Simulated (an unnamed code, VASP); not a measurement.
## GaN: VASP beside the unnamed code

```
CELL_PARAMETERS angstrom
3.21838 0.00000 0.00000
-1.60919 2.78720 0.00000
0.00000 0.00000 5.24298
ATOMIC_POSITIONS crystal
Ga 0.33333 0.66667 0.00013
Ga 0.66667 0.33333 0.50013
N 0.33333 0.66667 0.37687
N 0.66667 0.33333 0.87687
```

Alike in both runs: functional PBE; k mesh 8 × 8 × 5; no spin polarisation.

The unnamed code relaxed the structure, and its values are those at the end. VASP's run is a single point on that final structure, the one shown.

|  | VASP | unnamed code |
| --- | --- | --- |
| version | VASP 6.6.1 | unnamed code |
| potentials or method | VASP PAW PBE potentials, release 64 (Ga_d, N) | scalar-relativistic, plane waves, PAW |
| plane-wave cutoff (eV) | 600 | 420 |
| occupations | gaussian, width 0.01 eV | fixed |
| valence electrons in the cell | 36 | 36 |

|  | VASP | unnamed code | unnamed code less VASP |
| --- | --- | --- | --- |
| gap on the k mesh at the Fermi level (eV) | 1.72 | 1.71 | -0.005 |
| least direct gap on the mesh (eV) | 1.72 | 1.71 | -0.005 |
| pressure (GPa) | 0.0 | 0.0 | +0.01 |

Time and hardware:

- unnamed code: 22 s of wall time on 1 thread of an Intel Xeon at 2.3 GHz, started by `dft run input.yaml --threads 1 --pin off --max-ram 4096MiB --backend cpu --events-out ev --progress --plain --runs-dir out`.

Each time is that of a single run on a host shared with other jobs, which can slow it. The unnamed code's time covers its whole relaxation, of 7 steps. The unnamed code was a development build.
